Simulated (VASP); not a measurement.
Na2GaOsC6N6, 16 atoms in the cell. The structure is cubic, space group Fm-3m (No. 225). The conventional cell has a = 10.465 Å, b = 10.465 Å, c = 10.465 Å, α = 90.00°, β = 90.00°, γ = 90.00°. Within 4.9 Å of Na (site symmetry -43m) lie 12 N at 3.75 Å and 12 C at 3.75 Å and 4 Ga at 4.53 Å and 4 Os at 4.53 Å. Within 2.7 Å of Ga (site symmetry m-3m) lie 6 N at 2.04 Å. Os (site symmetry m-3m) has 6 C at 2.02 Å within 2.7 Å. Within 1.6 Å of C (site symmetry 4mm) lie 1 N at 1.18 Å. Within 1.6 Å of N (site symmetry 4mm) lie 1 C at 1.18 Å. 

```yaml
Program: VASP 6.6.1
Task: single point
Functional: PBE
Potentials_or_basis: VASP PAW PBE potentials, release 64 (Na_pv, Ga_d, Os, C, N)
Cutoff: 520 eV
k_mesh: 4 × 4 × 4
Occupations: gaussian, width 0.1 eV
Spin: collinear spin
Starting_moments: "[0.0, 0.0, 0.0, 1.0, 0.0, 0.0, 0.0, 0.0, 0.0, 0.0, 0.0, 0.0, 0.0, 0.0, 0.0, 0.0] μB"
Dipole_correction: no
Further_INCAR_settings: LREAL = Auto; ALGO = Normal; EDIFF = 1e-07; NBANDS = 62
```

Potentials or basis: VASP PAW PBE potentials, release 64 (Na_pv, Ga_d, Os, C, N).

Launch:

```bash
$ cat potpaw_PBE.64/Na_pv/POTCAR potpaw_PBE.64/Ga_d/POTCAR potpaw_PBE.64/Os/POTCAR potpaw_PBE.64/C/POTCAR potpaw_PBE.64/N/POTCAR > POTCAR
$ mpirun -np 1 vasp_std > vasp.out
```

Hardware: 1 thread of Intel Xeon 8481C, with other jobs on the host.

Problem. Estimate the wall time of this run.

Solution. It took 16 min on 1 thread of Intel Xeon 8481C, with other jobs on the host, peak memory 0.67 GiB. Counts: scf iterations 17, k points 8.
